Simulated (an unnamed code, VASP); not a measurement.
**Two plane-wave programs on Hf3Cl**

```
Hf Cl
1.0
     0.00000    3.73632    3.73632
     3.73632    0.00000    3.73632
     3.73632    3.73632    0.00000
Hf Cl
3 1
Direct
  0.25000 0.25000 0.25000
  0.75000 0.75000 0.75000
  0.50000 0.50000 0.50000
  0.00000 0.00000 0.00000
```

Alike in both runs: task relaxation of cell and atoms; functional PBE; k mesh 4 × 4 × 4; occupations gaussian, width 0.1 eV; no spin polarisation.

|  | VASP | unnamed code |
| --- | --- | --- |
| version | VASP 6.6.1 | unnamed code |
| potentials or method | VASP PAW PBE potentials, release 64 (Hf_pv, Cl) | scalar-relativistic, plane waves, PAW |
| plane-wave cutoff (eV) | 500 | 420 |
| valence electrons in the cell | 37 | 85 |

```tsv
	VASP	unnamed code	unnamed code less VASP
gap on the k mesh at the Fermi level, each at its own relaxed structure (eV)	none	none	-
relaxed volume (Å³/atom)	21.44	21.59	+0.142
relaxed length of the cell vector where the two differ most in proportion (Å)	4.950	4.961	+0.0109
```

A gap of «none» marks a metal or a gap that the smearing closes. VASP's potentials hold 37 valence electrons a cell and the unnamed code's 85, so a difference there can come from the potentials and not from the codes.

The k mesh is coarse, so the values compare programs but aren't converged. Neither program's run includes spin-orbit coupling. Noted on VASP's run: the volume moved by over 15 %.

How long it took:

|  | VASP | unnamed code |
| --- | --- | --- |
| wall time | not given | 14 s |
| run on | 1 core | 1 thread |
| processor | Intel Xeon 8481C | Arm Neoverse V2 |
| launch command | `mpirun -np 1 vasp_std > vasp.out` | `dft run input.yaml --threads 1 --pin off --max-ram 2048MiB --backend cpu --events-out ev --progress --plain --runs-dir out` |

Each time is that of a single run on a shared host, so it is rough. The unnamed code's time covers its whole relaxation, of 5 steps. The unnamed code was a development build. These times show the scale of the cost.
